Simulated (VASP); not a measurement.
Here is a VASP 6.6.1 calculation.

File INCAR:

```
  ALGO = Normal
  EDIFF = 1E-8
  ENCUT = 520
  GGA = PS
  IBRION = 8
  ISIF = 2
  ISMEAR = 0
  LASPH = True
  LCHARG = False
  LREAL = False
  LWAVE = False
  NELM = 100
  NSW = 1
  PREC = Accurate
  SIGMA = 0.15
```

Contents of KPOINTS:

```
k-points
0
Gamma
  12 12 12
```

POSCAR

```
Sc3Al
1.0
    4.3747949987      0.0000000000      0.0000000000
    0.0000000000      4.3747949987      0.0000000000
    0.0000000000      0.0000000000      4.3747949987
Sc Al
3 1
Direct
    0.5000000000      0.0000000000      0.5000000000
    0.0000000000      0.5000000000      0.5000000000
    0.5000000000      0.5000000000      0.0000000000
    0.0000000000      0.0000000000      0.0000000000
```

Potentials or basis: VASP PAW PBE potentials, release 64 (Sc_sv, Al).

Run with:

```sh
$ cat potpaw_PBE.64/Sc_sv/POTCAR potpaw_PBE.64/Al/POTCAR > POTCAR
$ mpirun -np 1 vasp_std > vasp.out
```

Problem. Predict the highest phonon frequency at Γ.

Solution. 253 cm⁻¹.

Phonon frequencies in cm⁻¹ (negative: imaginary):
```
              q point                                frequencies
(0.000, 0.000, 0.000)  0 0 0 190 190 190 233 233 233 253 253 253
```

Cost: the PBEsol phonon run behind this needed 59 min of wall time on one MPI rank of virtual AMD Turin. The host was shared with other jobs.
